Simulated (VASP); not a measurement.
Write the native input for VASP 6.6.1 that does the following.

```yaml
Task: single point
Functional: LDA
Potentials_or_basis: VASP PAW LDA potentials, release 64 (Zn, Se)
Cutoff: 500 eV
k_mesh: 8 × 8 × 8
Occupations: gaussian, width 0.02 eV
Spin: no spin polarisation
Dipole_correction: no
Further_INCAR_settings: ALGO = Normal; EDIFF = 1e-06; NBANDS = 16
```

The structure of ZnSe lies in POSCAR:

```
ZnSe
1.0
    0.0000000000      2.7761604567      2.7881859386
    2.7761604567      0.0000000000      2.7881859386
    2.7761604567      2.7761604567      0.0000000000
Zn Se
1 1
Direct
    0.0000000000      0.0000000000      0.0000000000
    0.2500000000      0.2500000000      0.2500000000
```

This cell differs from its parent crystal: strained cell.

The input as run:

INCAR

```
PREC     = Accurate       # precision mode
ENCUT    = 500            # plane-wave cutoff, eV
EDIFF    = 1E-6           # SCF threshold, eV
ISMEAR   = 0              # smearing method
SIGMA    = 0.02           # smearing width, eV
LREAL    = F              # projectors in reciprocal space
LASPH    = T              # aspherical terms in the spheres
NELM     = 120            # most SCF steps
ALGO     = Normal         # electronic algorithm
ISIF     = 2              # what is computed and relaxed
LWAVE    = F              # write WAVECAR
LCHARG   = T              # write CHGCAR
GGA      = CA             # functional
LELF     = T              # ELF
LVHAR    = T            
NBANDS   = 16             # bands
GGA_COMPAT= F
```

KPOINTS

```
Automatic mesh
0
Gamma
  8 8 8
```

Potentials or basis: VASP PAW LDA potentials, release 64 (Zn, Se).

Run with:

```console
$ cat potpaw_LDA.64/Zn/POTCAR potpaw_LDA.64/Se/POTCAR > POTCAR
$ mpirun -np 1 vasp_std > vasp.out
```

Results of the run:

```json
{
  "Pressure": "0.6 GPa",
  "Band gap on the k mesh": "1.30 eV"
}
```

Caveat: the cell differs from its parent crystal (strained cell).

It took 50 s on 1 thread of Intel(R) Xeon(R) Processor (Emerald Rapids), with other jobs on the host, peak memory 0.17 GiB.
